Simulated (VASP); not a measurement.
# PbS (P1) in VASP: further runs, part 2 of 2

VASP 6.6.1. The steps go on from the part before.

**3. Single point, PBEsol, collinear spin, zero start**

File INCAR:

```
PREC = Accurate
ENCUT = 520
EDIFF = 1E-6
ISMEAR = 1
SIGMA = 0.15
LREAL = F
LASPH = T
NELM = 150
ALGO = Normal
ISIF = 2
LWAVE = F
LCHARG = F
ISPIN = 2
MAGMOM = 0 0 0 0
LORBIT = 11
GGA = PS
NELECT = 41.0
NBANDS = 32
```

File KPOINTS:

```
Automatic mesh
0
Gamma
  4 4 3
  0.5 0.5 0
```

File POSCAR:

```
PbS
1.0
   -2.9951150000      0.0382680000      2.9374630000
    2.9904920000     -0.0125490000      2.9328400000
   -0.0508170000      6.1159310000      0.0257180000
Pb S
2 2
Direct
    0.0075380000      0.9946980000      0.9843610000
    0.5094560000      0.5068860000      0.5072360000
    0.0104190000      0.0086720000      0.5055980000
    0.4932380000      0.4984540000      0.9835310000
```

Potentials or basis: VASP PAW PBE potentials, release 64 (Pb_d, S).

Started as:

```
$ cat potpaw_PBE.64/Pb_d/POTCAR potpaw_PBE.64/S/POTCAR > POTCAR
$ mpirun -np 1 vasp_std > vasp.out
```

OUTCAR:

```text
PREC = Accurate
   ENCUT = 520
   EDIFF = 1E-6
   ISMEAR = 1
   LREAL = F
   LASPH = T
   NELM = 150
   ISIF = 2
   ISPIN = 2
   LORBIT = 11
   GGA = PS
   NELECT = 41.0

 ion  position               nearest neighbor table
   1  0.008  0.995  0.984-   4 2.90   3 2.93   4 2.94   4 2.97   4 3.05   3 3.19   2 4.12   2 4.13

   2  0.509  0.507  0.507-   4 2.91   3 2.93   3 2.94   3 2.99   3 3.00   4 3.20   1 4.12   1 4.13

   3  0.010  0.009  0.506-   2 2.93   1 2.93   2 2.94   2 2.99   2 3.00   1 3.19
   4  0.493  0.498  0.984-   1 2.90   2 2.91   1 2.94   1 2.97   1 3.05   2 3.20

  LATTYP: Found a triclinic cell.
 ALAT       =     5.8703611602
 B/A-ratio  =     0.7146645036
 C/A-ratio  =     1.2592572871
 COS(alpha) =     0.0038549477
 COS(beta)  =     0.4035219811
 COS(gamma) =     0.7007682655

  Lattice vectors:

 A1 = (   0.0046230000,  -0.0257190000,  -5.8703030000)
 A2 = (   2.9951150000,  -0.0382680000,  -2.9374630000)
 A3 = (  -2.9396750000,  -6.1033820000,  -2.9585580000)

Analysis of symmetry for initial positions (statically):
=====================================================================
 Subroutine PRICEL returns:
 Original cell was already a primitive cell.

 Routine SETGRP: Setting up the symmetry group for a
 triclinic supercell.

 Subroutine GETGRP returns: Found  1 space group operations
 (whereof  1 operations were pure point group operations)
 out of a pool of  2 trial point group operations.

The static configuration has the point symmetry C_1 .

Analysis of symmetry for dynamics (positions and initial velocities):
=====================================================================
 Subroutine PRICEL returns:
 Original cell was already a primitive cell.

 Routine SETGRP: Setting up the symmetry group for a
 triclinic supercell.
[... 167 lines left out ...]
  ---------------------------------------------------
  free energy    TOTEN  =       -12.34273572 eV

  energy without entropy =      -12.33614548  energy(sigma->0) =      -12.34053898

 E-fermi :   6.5633     XC(G=0):  -9.9678

 val. band max:        6.5581606598   @ k =  -0.1250   0.3750   0.3333
 cond. band min:       6.5687732282   @ k =   0.3750   0.1250   0.3333
 fundamental gap:      0.0106125684
 Fermi energy:         6.5633080281

 spin component 1

 k-point     1 :       0.1250    0.1250    0.0000
  band No.  band energies     occupation
      1     -11.4768      1.00000
      2     -11.3635      1.00000
      3     -11.3623      1.00000
      4     -11.3578      1.00000
      5     -11.3566      1.00000
      6     -11.3409      1.00000
[... 829 lines left out ...]
     31      14.7041      0.00000
     32      15.6412      0.00000
 Fermi energy:         6.5633080281

 spin component 2

 k-point     1 :       0.1250    0.1250    0.0000
  band No.  band energies     occupation
      1     -11.4768      1.00000
      2     -11.3635      1.00000
      3     -11.3623      1.00000
      4     -11.3578      1.00000
      5     -11.3566      1.00000
      6     -11.3409      1.00000
[... 829 lines left out ...]
     31      14.7041      0.00000
     32      15.6415      0.00000

------------------------ aborting loop because EDIFF is reached ----------------------------------------

  FORCE on cell =-STRESS in cart. coord.  units (eV):
  Direction    XX          YY          ZZ          XY          YZ          ZX
  --------------------------------------------------------------------------------------
  -------------------------------------------------------------------------------------
  Total       10.0824350      8.2351772     11.3734259     -0.2298311      0.0291519     -0.0186744
  in kB      150.3535170    122.8064307    169.6053175     -3.4273387      0.4347255     -0.2784798
  external PRESSURE =     147.5884217 kB  Pullay stress =       0.0000000 kB

 VOLUME and BASIS-vectors are now :
 -----------------------------------------------------------------------------
  energy-cutoff  :      520.00
  volume of cell :      107.44
      direct lattice vectors                 reciprocal lattice vectors
    -2.995115000  0.038268000  2.937463000    -0.166953813 -0.002103029  0.170226692
     2.990492000 -0.012549000  2.932840000     0.167204811  0.000672424  0.170477690
    -0.050817000  6.115931000  0.025718000     0.001387727  0.163521942 -0.000715330

 POSITION                                       TOTAL-FORCE (eV/Angst)
 -----------------------------------------------------------------------------------
      2.90204      6.00809      2.96475         0.086643      0.137964     -0.044201
     -0.03582      3.11536      2.99617        -0.011277     -0.162231      0.005453
     -0.03097      3.09249      0.06904         0.009974     -0.046911      0.009502
     -0.03666      6.02783      2.93605        -0.085340      0.071178      0.029246
 -----------------------------------------------------------------------------------
    total drift:                                0.000133     -0.000095     -0.000177

  FREE ENERGIE OF THE ION-ELECTRON SYSTEM (eV)
  ---------------------------------------------------
  free  energy   TOTEN  =       -12.3427357248 eV

  energy  without entropy=      -12.3361454833  energy(sigma->0) =      -12.34053898

 total charge

# of ion       s       p       d       tot
------------------------------------------
    1        1.465   0.642   9.840  11.947
    2        1.465   0.642   9.841  11.947
    3        1.377   2.319   0.000   3.696
    4        1.378   2.320   0.000   3.697
--------------------------------------------------
tot          5.684   5.923  19.681  31.288

 magnetization (x)

# of ion       s       p       d       tot
------------------------------------------
    1        0.000   0.000  -0.000   0.000
    2        0.000   0.000   0.000   0.000
    3        0.000   0.000   0.000   0.000
    4        0.000   0.000   0.000   0.000
--------------------------------------------------
tot          0.000   0.000  -0.000   0.000
```

OSZICAR:

```text
N       E                     dE             d eps       ncg     rms          rms(c)
DAV:   1     0.439775751694E+03    0.43978E+03   -0.18436E+04  3072   0.135E+03
DAV:   2     0.352085685260E+02   -0.40457E+03   -0.38596E+03  3192   0.388E+02
DAV:   3    -0.109304409577E+02   -0.46139E+02   -0.44774E+02  3936   0.144E+02
DAV:   4    -0.131137872155E+02   -0.21833E+01   -0.21754E+01  3680   0.324E+01
DAV:   5    -0.132178787140E+02   -0.10409E+00   -0.10408E+00  4640   0.723E+00    0.102E+01
DAV:   6    -0.123383106289E+02    0.87957E+00   -0.23906E+00  4648   0.763E+00    0.655E+00
DAV:   7    -0.123478405145E+02   -0.95299E-02   -0.34496E-01  3768   0.214E+00    0.235E+00
DAV:   8    -0.123431183224E+02    0.47222E-02   -0.23486E-02  4256   0.998E-01    0.544E-01
DAV:   9    -0.123426659168E+02    0.45241E-03   -0.29440E-03  4560   0.325E-01    0.162E-01
DAV:  10    -0.123427071277E+02   -0.41211E-04   -0.28400E-04  3688   0.749E-02    0.786E-02
DAV:  11    -0.123427344896E+02   -0.27362E-04   -0.35778E-05  4360   0.536E-02    0.369E-02
DAV:  12    -0.123427359844E+02   -0.14948E-05   -0.98599E-06  3280   0.195E-02    0.930E-03
DAV:  13    -0.123427357248E+02    0.25961E-06   -0.86403E-07  2432   0.946E-03
   1 F= -.12342736E+02 E0= -.12340539E+02  d E =-.659024E-02  mag=     0.0000
```

stdout:

```text
POSCAR found type information on POSCAR PbS
 POSCAR found :  2 types and       4 ions
 scaLAPACK will be used
 -----------------------------------------------------------------------------
|                                                                             |
|                                                                             |
|     You enforced a specific xc type in the INCAR file but a different       |
|     I HOPE YOU KNOW WHAT YOU ARE DOING!                                     |
|                                                                             |
 -----------------------------------------------------------------------------

 LDA part: xc-table for (Slater+PW92), standard interpolation
 POSCAR, INCAR and KPOINTS ok, starting setup
 FFT: planning ... GRIDC
 FFT: planning ... GRID_SOFT
 FFT: planning ... GRID
 WAVECAR not read
 entering main loop
 the old and the new charge density differ
 old charge density:    40.00000 new   41.00000
    0.102E+01
```

Wall time 1.7 min (1 thread of Intel Xeon Platinum 8488C (Sapphire Rapids), shared host); peak memory 0.31 GiB.

What came out:

| Property | Result |
| --- | --- |
| Free energy | -12.3427 eV |
| Largest force | 0.169 eV/Å |
| Net moment | 0.00 μB per cell |
| Valence electrons inside the program's atomic spheres | Pb 11.95; S 3.70 |

Forces in eV/Å, atoms in the order of the input:
```
Pb   0.087  0.138 -0.044
Pb  -0.011 -0.162  0.005
S    0.010 -0.047  0.010
S   -0.085  0.071  0.029
```

Caveat: the k points lie up to 0.38 Å⁻¹ apart; the cell carries a net charge on a neutralising background, which shifts energy and pressure; the cell is charged against a uniform background, so pressure and absolute levels hang on convention; no moment was typed at the start, so none could form; the PAW data sets were made with another functional, which shifts forces and pressure a little; spin-orbit coupling is left out, which moves the levels of the heavy elements.

**4. Single point, PBEsol, collinear spin**

File INCAR:

```
SYSTEM = PbS
PREC = Accurate
ENCUT = 520
EDIFF = 1E-6
ISMEAR = 0
SIGMA = 0.01
LREAL = .False.
LASPH = .True.
NELM = 150
ALGO = Normal
ISIF = 2
LWAVE = .False.
LCHARG = .False.
ISPIN = 2
MAGMOM = 0.03 0.03 0.02 0.02
LORBIT = 11
GGA = PS
NBANDS = 32
NELECT = 41.0
```

KPOINTS is that of step 3.

POSCAR is that of step 3.

Started as:

```
$ cat potpaw_PBE.64/Pb_d/POTCAR potpaw_PBE.64/S/POTCAR > POTCAR
$ mpirun -np 1 vasp_std > vasp.out
```

It took 2 min on 1 thread of Intel Xeon Platinum 8488C (Sapphire Rapids), shared host; peak memory 0.31 GiB.

The run converged. Its results:

- Free energy: -12.3385 eV
- Largest force: 0.170 eV/Å
- Net moment: 0.24 μB per cell
- Site moments: Pb +0.04; S +0.01 μB
- Valence electrons inside the program's atomic spheres: Pb 11.95; S 3.70

Forces on the atoms (eV/Å):
```
Pb   0.085  0.139 -0.048
Pb  -0.010 -0.162  0.008
S    0.002 -0.053  0.008
S   -0.077  0.076  0.032
```

Levels at points of the mesh, in eV from the Fermi level:
Spin up:
| k point | band 17 | band 18 | band 19 | band 20 | band 21 | band 22 | band 23 | band 24 |
| --- | --- | --- | --- | --- | --- | --- | --- | --- |
| (0.12, 0.12, 0.00) | -3.70 | -3.65 | -3.40 | -2.67 | 1.79 | 2.51 | 2.74 | 2.93 |
Spin down:
```csv
k point,band 18,band 19,band 20,band 21,band 22,band 23
"(0.12, 0.12, 0.00)",-3.62,-3.38,-2.64,1.86,2.59,2.80
```

Caveat: the k points lie up to 0.38 Å⁻¹ apart; the cell carries a net charge on a neutralising background, which shifts energy and pressure; the cell is charged against a uniform background, so pressure and absolute levels hang on convention; a moment this small can come from the mesh or the smearing; the PAW data sets were made with another functional, which shifts forces and pressure a little; spin-orbit coupling is left out, which moves the levels of the heavy elements.
